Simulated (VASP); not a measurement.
# Hf (P6_3/mmc) in VASP: a series of runs

The runs below take Hf through single point, with LDA.

Everything below comes from runs of VASP 6.6.1. Logs are shortened: lines on timing, memory, paths and dates and some standing lists are left out, and cuts for length are marked.

## Step 1: The cell of the first run

It takes space group P6_3/mmc (No. 194, hexagonal). Conventional cell: a = 2.988 Å, b = 2.988 Å, c = 4.741 Å, α = 90.00°, β = 90.00°, γ = 120.00°. Hf (site symmetry -6m2) has 12 Hf at 2.93 to 2.99 Å within 3.9 Å.

## Step 2: Single point, LDA (18.33 Å³/atom)

The input, INCAR:

```
SYSTEM = Hf
PREC = Accurate
ENCUT = 520
EDIFF = 1E-7
ISMEAR = -1
SIGMA = 0.1
LREAL = .FALSE.
LASPH = .TRUE.
NELM = 100
ALGO = Normal
ISIF = 2
LWAVE = .FALSE.
LCHARG = .TRUE.
LELF = .TRUE.
LVHAR = .TRUE.
NBANDS = 17
```

The input, KPOINTS:

```
Automatic mesh
0
G
  19 19 11
  0 0 0
```

The input, POSCAR:

```
Hf
1.0
    2.9883103283      0.0000000000      0.0000000000
   -1.4941551641      2.5879526587      0.0000000000
    0.0000000000      0.0000000000      4.7411553234
Hf
2
Direct
    0.3333333333      0.6666666667      0.2500000000
    0.6666666667      0.3333333333      0.7500000000
```

Potentials or basis: VASP PAW LDA potentials, release 64 (Hf_pv).

The run is started by

```sh
> cat potpaw_LDA.64/Hf_pv/POTCAR > POTCAR
> mpirun -np 1 vasp_std > vasp.out
```

OUTCAR:

```text
SYSTEM = Hf
   PREC = Accurate
   ENCUT = 520
   EDIFF = 1E-7
   ISMEAR = -1
   LREAL = .FALSE.
   LASPH = .TRUE.
   NELM = 100
   ISIF = 2

 ion  position               nearest neighbor table
   1  0.333  0.667  0.250-   2 2.93   2 2.93   2 2.93   2 2.93   2 2.93   2 2.93
   2  0.667  0.333  0.750-   1 2.93   1 2.93   1 2.93   1 2.93   1 2.93   1 2.93

  LATTYP: Found a hexagonal cell.
 ALAT       =     2.9883103283
 C/A-ratio  =     1.5865672579

  Lattice vectors:

 A1 = (   2.9883103283,   0.0000000000,   0.0000000000)
 A2 = (  -1.4941551641,   2.5879526587,   0.0000000000)
 A3 = (   0.0000000000,   0.0000000000,   4.7411553234)

Analysis of symmetry for initial positions (statically):
=====================================================================
 Subroutine PRICEL returns:
 Original cell was already a primitive cell.

 Routine SETGRP: Setting up the symmetry group for a
 hexagonal supercell.

 Subroutine GETGRP returns: Found 24 space group operations
 (whereof 12 operations were pure point group operations)
 out of a pool of 24 trial point group operations.

The static configuration has the point symmetry D_3d.
 The point group associated with its full space group is D_6h.

Analysis of symmetry for dynamics (positions and initial velocities):
=====================================================================
 Subroutine PRICEL returns:
 Original cell was already a primitive cell.

 Routine SETGRP: Setting up the symmetry group for a
 hexagonal supercell.

 Subroutine GETGRP returns: Found 24 space group operations
 (whereof 12 operations were pure point group operations)
 out of a pool of 24 trial point group operations.

The dynamic configuration has the point symmetry D_3d.
 The point group associated with its full space group is D_6h.

 Subroutine INISYM returns: Found 24 space group operations
 (whereof 12 operations are pure point group operations),
 and found     1 'primitive' translations

----------------------------------------------------------------------------------------

                                     Primitive cell

  volume of cell :      36.6662

  direct lattice vectors                    reciprocal lattice vectors
     2.988310328  0.000000000  0.000000000     0.334637267  0.193202916  0.000000000
    -1.494155164  2.587952659  0.000000000     0.000000000  0.386405832  0.000000000
     0.000000000  0.000000000  4.741155323     0.000000000  0.000000000  0.210919055

  length of vectors
     2.988310328  2.988310328  4.741155323     0.386405832  0.386405832  0.210919055

  position of ions in fractional coordinates (direct lattice)
     0.333333333  0.666666667  0.250000000
     0.666666667  0.333333333  0.750000000

  ion indices of the primitive-cell ions
   primitive index   ion index
                 1           1
                 2           2

----------------------------------------------------------------------------------------

 KPOINTS: Automatic mesh

Automatic generation of k-mesh.
 Grid dimensions read from file:
 generate k-points for:   19   19   11

 Generating k-lattice:

  Cartesian coordinates                     Fractional coordinates (reciprocal lattice)
     0.017612488  0.010168575  0.000000000     0.052631579 -0.000000000  0.000000000
     0.000000000  0.020337149  0.000000000     0.000000000  0.052631579  0.000000000
     0.000000000  0.000000000  0.019174460     0.000000000  0.000000000  0.090909091

  Length of vectors
     0.020337149  0.020337149  0.019174460

  Shift w.r.t. Gamma in fractional coordinates (k-lattice)
     0.000000000  0.000000000  0.000000000

 Subroutine IBZKPT returns following result:
 ===========================================

 Found    240 irreducible k-points:

 Following reciprocal coordinates:
            Coordinates               Weight
  0.000000  0.000000  0.000000      1.000000
  0.052632  0.000000  0.000000      6.000000
  0.105263  0.000000  0.000000      6.000000
  0.157895  0.000000  0.000000      6.000000
  0.210526  0.000000  0.000000      6.000000
  0.263158  0.000000  0.000000      6.000000
[... 16 lines left out ...]
  0.263158  0.105263  0.000000     12.000000
  0.315789  0.105263  0.000000     12.000000
 [... further k-points ...]
   k-points           NKPTS =    240   k-points in BZ     NKDIM =    240   number of bands    NBANDS=     17
   number of dos      NEDOS =    301   number of ions     NIONS =      2
   total plane-waves  NPLWV =  20736
   dimension x,y,z NGX =    24 NGY =   24 NGZ =   36
   dimension x,y,z NGXF=    48 NGYF=   48 NGZF=   72
   ions per type =               2
   NGX,Y,Z   is equivalent  to a cutoff of  13.35, 13.35, 12.62 a.u.
   NGXF,Y,Z  is equivalent  to a cutoff of  26.70, 26.70, 25.25 a.u.
 SYSTEM =  Hf
   PREC   = accura    normal or accurate (medium, high low for compatibility)
   ISTART =      0    job   : 0-new  1-cont  2-samecut
   ICHARG =      2    charge: 1-file 2-atom 10-const
   ISPIN  =      1    spin polarized calculation?
   LNONCOLLINEAR =      F non collinear calculations
   LSORBIT =      F    spin-orbit coupling
   LASPH  =      T    aspherical Exc in radial PAW
   ENCUT  =  520.0 eV  38.22 Ry    6.18 a.u.   5.56  5.56  8.82*2*pi/ulx,y,z
   NELM   =    100;   NELMIN=  2; NELMDL= -5     # of ELM steps
   EDIFF  = 0.1E-06   stopping-criterion for ELM
   LREAL  =      F    real-space projection
   EDIFFG = 0.1E-05   stopping-criterion for IOM
   NSW    =      0    number of steps for IOM
   IBRION =     -1    ionic relax: 0-MD 1-quasi-New 2-CG
   NFREE  =      0    steps in history (QN), initial steepest desc. (CG)
   ISIF   =      2    stress and relaxation
   ISYM   =      2    0-nonsym 1-usesym 2-fastsym
   POTIM  = 0.5000    time-step for ionic-motion
   TEBEG  =    0.0;   TEEND  =   0.0 temperature during run
   PSTRESS=    0.0 pullay stress
   NELECT =      20.0000    total number of electrons
   NUPDOWN=      -1.0000    fix difference up-down
   EMIN   =  10.00;   EMAX   =-10.00  energy-range for DOS
   EFERMI =   0.00;   METHOD = LEGACY
   ISMEAR =    -1;   SIGMA  =   0.10  broadening in eV -4-tet -1-fermi 0-gaus
   EFERMI_NEDOS =   21; number of points for ismear=-14 and -15
   IALGO  =     38    algorithm
   IMIX   =      4    mixing-type and parameters
     AMIX     =   0.40;   BMIX     =  1.00
     AMIX_MAG =   1.60;   BMIX_MAG =  1.00
  volume/ion in A,a.u.               =      18.33       123.72
  Fermi-wavevector in a.u.,A,eV,Ry     =   1.337610  2.527716 24.343542  1.789200
  Thomas-Fermi vector in A             =   2.466145
   LORBIT       =      0    0 simple, 1 ext, 2 COOP (PROOUT), +10 PAW based schemes
   GGA     = CA    functional components
   LHFCALC =     F    Hartree Fock is set to
   AEXX    =    0.0000 exact exchange contribution
   IVDW    =     0    specifies the selected vdW correction
   LEPSILON=     F    determine dielectric tensor
   LRPA    =     F    only Hartree local field effects (RPA)
 non-spin polarized calculation
  energy-cutoff  :      520.00
  volume of cell :       36.67
 maximum number of plane-waves:      1014
 NGX is ok and might be reduce to    24

 number of electron      19.9999995 magnetization

 Free energy of the ion-electron system (eV)
  ---------------------------------------------------
  ext. energy  EPLUGINS =         0.00000000
  ---------------------------------------------------
  free energy    TOTEN  =       -21.14074093 eV

  energy without entropy =      -21.08995508  energy(sigma->0) =      -21.11534800

 E-fermi :   6.2810     XC(G=0): -12.4084

 val. band max:        6.2789043539   @ k =   0.3684   0.2105   0.2727
 cond. band min:       6.2868280911   @ k =   0.4211   0.1579   0.2727
 fundamental gap:      0.0079237372
 Fermi energy:         6.2810178517

 k-point     1 :       0.0000    0.0000    0.0000
  band No.  band energies     occupation
      1     -24.6815      2.00000
      2     -23.2712      2.00000
      3     -23.2712      2.00000
      4     -23.0366      2.00000
      5     -23.0366      2.00000
      6     -23.0165      2.00000
[... 9 lines left out ...]
     16       9.2825      0.00000
     17      12.6741      0.00000

 k-point     2 :       0.0526    0.0000    0.0000
  band No.  band energies     occupation
      1     -24.6678      2.00000
      2     -23.3030      2.00000
      3     -23.2817      2.00000
      4     -23.0705      2.00000
      5     -23.0404      2.00000
      6     -23.0226      2.00000
[... 9 lines left out ...]
     16       9.1730      0.00000
     17      12.7746      0.00000

 k-point     3 :       0.1053    0.0000    0.0000
  band No.  band energies     occupation
      1     -24.6273      2.00000
      2     -23.3948      2.00000
      3     -23.3115      2.00000
      4     -23.1666      2.00000
      5     -23.0519      2.00000
      6     -23.0411      2.00000
[... 9 lines left out ...]
     16       8.8899      0.00000
     17      13.0170      0.00000

 k-point     4 :       0.1579    0.0000    0.0000
  band No.  band energies     occupation
      1     -24.5621      2.00000
      2     -23.5361      2.00000
      3     -23.3559      2.00000
      4     -23.3103      2.00000
      5     -23.0722      2.00000
      6     -23.0708      2.00000
[... 9 lines left out ...]
     16       9.3181      0.00000
     17      13.3204      0.00000

 k-point     5 :       0.2105    0.0000    0.0000
  band No.  band energies     occupation
      1     -24.4757      2.00000
      2     -23.7108      2.00000
      3     -23.4816      2.00000
      4     -23.4093      2.00000
      5     -23.1159      2.00000
      6     -23.0957      2.00000
[... 9 lines left out ...]
     16       9.9555      0.00000
     17      13.6121      0.00000

 k-point     6 :       0.2632    0.0000    0.0000
  band No.  band energies     occupation
      1     -24.3729      2.00000
      2     -23.8991      2.00000
      3     -23.6597      2.00000
      4     -23.4653      2.00000
      5     -23.1720      2.00000
      6     -23.1240      2.00000
[... 9 lines left out ...]
     16      10.7331      0.00000
     17      13.8546      0.00000

 k-point     7 :       0.3158    0.0000    0.0000
  band No.  band energies     occupation
      1     -24.2603      2.00000
      2     -24.0799      2.00000
      3     -23.8258      2.00000
      4     -23.5183      2.00000
      5     -23.2389      2.00000
      6     -23.1525      2.00000
[... 9 lines left out ...]
     16      11.6102      0.00000
     17      14.0356      0.00000

 k-point     8 :       0.3684    0.0000    0.0000
  band No.  band energies     occupation
      1     -24.2338      2.00000
      2     -24.1469      2.00000
      3     -23.9644      2.00000
      4     -23.5629      2.00000
      5     -23.3126      2.00000
      6     -23.1777      2.00000
[... 9 lines left out ...]
     16      12.5246      0.00000
     17      14.1580      0.00000
[... 203 lines left out ...]
      1     -24.4023      2.00000
      2     -24.1136      2.00000
      3     -23.9659      2.00000
      4     -23.6317      2.00000
      5     -23.4449      2.00000
      6     -23.2289      2.00000
[... 9 lines left out ...]
     16      14.1773      0.00000
     17      15.3195      0.00000

 k-point    20 :       0.1053    0.1053    0.0000
  band No.  band energies     occupation
      1     -24.5243      2.00000
      2     -23.5793      2.00000
      3     -23.4848      2.00000
      4     -23.2964      2.00000
      5     -23.1050      2.00000
      6     -23.0909      2.00000
[... 9 lines left out ...]
     16       9.7467      0.00000
     17      13.3137      0.00000

 k-point    21 :       0.1579    0.1053    0.0000
  band No.  band energies     occupation
      1     -24.4399      2.00000
      2     -23.7231      2.00000
      3     -23.6261      2.00000
      4     -23.3704      2.00000
      5     -23.1450      2.00000
      6     -23.1348      2.00000
[... 9 lines left out ...]
     16      10.4885      0.00000
     17      13.4852      0.00000

 k-point    22 :       0.2105    0.1053    0.0000
  band No.  band energies     occupation
      1     -24.3393      2.00000
      2     -23.8948      2.00000
      3     -23.7570      2.00000
      4     -23.4540      2.00000
      5     -23.1911      2.00000
      6     -23.1847      2.00000
[... 9 lines left out ...]
     16      11.3647      0.00000
     17      13.6481      0.00000

 k-point    23 :       0.2632    0.1053    0.0000
  band No.  band energies     occupation
      1     -24.2287      2.00000
      2     -24.0648      2.00000
      3     -23.8750      2.00000
      4     -23.5352      2.00000
      5     -23.2583      2.00000
      6     -23.2216      2.00000
[... 9 lines left out ...]
     16      12.3376      0.00000
     17      13.7785      0.00000

 k-point    24 :       0.3158    0.1053    0.0000
  band No.  band energies     occupation
      1     -24.2099      2.00000
      2     -24.1167      2.00000
      3     -23.9745      2.00000
      4     -23.6039      2.00000
      5     -23.3328      2.00000
      6     -23.2531      2.00000
[... 9 lines left out ...]
     16      13.3587      0.00000
     17      13.8688      0.00000

 [... further k-points ...]

------------------------ aborting loop because EDIFF is reached ----------------------------------------

  FORCE on cell =-STRESS in cart. coord.  units (eV):
  Direction    XX          YY          ZZ          XY          YZ          ZX
  --------------------------------------------------------------------------------------
  -------------------------------------------------------------------------------------
  Total        4.2841188      4.2841188      4.6929087      0.0000000     -0.0000000      0.0000000
  in kB      187.2000161    187.2000161    205.0626104      0.0000000     -0.0000000      0.0000000
  external PRESSURE =     193.1542142 kB  Pullay stress =       0.0000000 kB

 VOLUME and BASIS-vectors are now :
 -----------------------------------------------------------------------------
  energy-cutoff  :      520.00
  volume of cell :       36.67
      direct lattice vectors                 reciprocal lattice vectors
     2.988310328  0.000000000  0.000000000     0.334637267  0.193202916  0.000000000
    -1.494155164  2.587952659  0.000000000     0.000000000  0.386405832  0.000000000
     0.000000000  0.000000000  4.741155323     0.000000000  0.000000000  0.210919055

 POSITION                                       TOTAL-FORCE (eV/Angst)
 -----------------------------------------------------------------------------------
     -0.00000      1.72530      1.18529        -0.000000     -0.000000      0.000000
      1.49416      0.86265      3.55587         0.000000      0.000000      0.000000
 -----------------------------------------------------------------------------------
    total drift:                               -0.000000      0.000000     -0.000000

  FREE ENERGIE OF THE ION-ELECTRON SYSTEM (eV)
  ---------------------------------------------------
  free  energy   TOTEN  =       -21.1407409269 eV

  energy  without entropy=      -21.0899550761  energy(sigma->0) =      -21.11534800
```

It took 47 s on 1 thread of Intel Xeon 6975P-C (Granite Rapids), shared host; peak memory 0.24 GiB.

Results:

* Free energy: -21.1407 eV
* Pressure: 19.3 GPa
* Band gap on the k mesh: zero (bands 10 and 11 overlap by 1.55 eV)

Stress tensor (GPa, compression positive):
```
18.72  0.00  0.00
 0.00 18.72  0.00
 0.00  0.00 20.51
```

Caveat: the cell stands under pressure; spin-orbit coupling is left out, which moves the levels of the heavy elements.

## Step 3: Single point, LDA (19.17 Å³/atom)

This run uses another cell than the first one, of 19.17 Å³/atom.

The input, INCAR:

```
PREC = Accurate ; ENCUT = 520
EDIFF = 1E-6 ; ISMEAR = -1
SIGMA = 0.1 ; LREAL = False
LASPH = True ; NELM = 60
ALGO = Normal ; ISIF = 2
LWAVE = False ; LCHARG = False
GGA = CA ; NBANDS = 17
```

The input, KPOINTS:

```
regular mesh
0
Gamma
  19 19 11
```

The input, POSCAR:

```
Hf
1.0
    3.0329185516      0.0000000000      0.0000000000
   -1.5164592758      2.6265845133      0.0000000000
    0.0000000000      0.0000000000      4.8119292698
Hf
2
Direct
    0.3333333333      0.6666666667      0.2500000000
    0.6666666667      0.3333333333      0.7500000000
```

Potentials or basis: VASP PAW LDA potentials, release 64 (Hf_pv).

The run is started by

```sh
> cat potpaw_LDA.64/Hf_pv/POTCAR > POTCAR
> mpirun -np 1 vasp_std > vasp.out
```

It took 45 s on 1 thread of Intel Xeon 6975P-C (Granite Rapids), shared host; peak memory 0.24 GiB.

The run converged. Its results:

```yaml
Free_energy: -21.3012 eV
Pressure: 11.7 GPa
Band_gap_on_the_k_mesh: zero (bands 10 and 11 overlap by 1.59 eV)
```

Stress tensor (GPa, compression positive):
```
11.37  0.00  0.00
 0.00 11.37  0.00
 0.00  0.00 12.38
```

Levels at points of the mesh, in eV from the Fermi level:
```csv
k point,band 7,band 8,band 9,band 10,band 11,band 12,band 13,band 14
"(0.00, 0.00, 0.00)",-7.79,-4.21,1.14,1.14,1.45,1.47,2.13,2.13
```

Caveat: the cell stands under pressure; spin-orbit coupling is left out, which moves the levels of the heavy elements.
